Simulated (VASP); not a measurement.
Write the native input for VASP 6.6.1 that does the following.

* Task: electric field gradients
* Functional: LDA
* Potentials or basis: VASP PAW LDA potentials, release 64 (Nb_sv, N)
* Cutoff: 520 eV
* k mesh: 13 × 13 × 13
* Occupations: fermi-dirac, width 0.08 eV
* Spin: no spin polarisation
* Dipole correction: no
* Further INCAR settings: ALGO = Normal; EDIFF = 1e-08; NBANDS = 16

The structure of NbN lies in POSCAR:

```
NbN
1.0
    0.0000000000      2.1945000000      2.1506100000
    2.1945000000      0.0000000000      2.1506100000
    2.1945000000      2.1945000000      0.0000000000
Nb N
1 1
Direct
    0.5000000000      0.5000000000      0.5000000000
    0.0000000000      0.0000000000      0.0000000000
```

This cell differs from its parent crystal: zz strain of -2 %.

These files were run (other wordings do the same):

INCAR

```
  ALGO = Normal
  EDIFF = 1E-8
  ENCUT = 520
  GGA = CA
  GGA_COMPAT = F
  ISIF = 2
  ISMEAR = -1
  LASPH = T
  LCHARG = F
  LEFG = T
  LREAL = F
  LWAVE = F
  NBANDS = 16
  NELM = 120
  PREC = Accurate
  SIGMA = 0.08
```

KPOINTS

```
k-points
0
Gamma
  13 13 13
```

Potentials or basis: VASP PAW LDA potentials, release 64 (Nb_sv, N).

Run with:

```sh
$ cat potpaw_LDA.64/Nb_sv/POTCAR potpaw_LDA.64/N/POTCAR > POTCAR
$ mpirun -np 1 vasp_std > vasp.out
```

It gave:

| Item | Value |
| --- | --- |
| Pressure | -0.6 GPa |
| Band gap on the k mesh | zero (bands 9 and 10 overlap by 3.58 eV) |
| Largest electric field gradient by atom | Nb -40.9; N -7.6 V/Å² |

Caveat: the cell differs from its parent crystal (zz strain of -2 %); without QUAD_EFG the Cq values of the log hold for a quadrupole moment of 1 mb, not for the nuclei.

It took 82 s on 1 thread of Intel Xeon 8259CL, with other jobs on the host, peak memory 0.18 GiB.
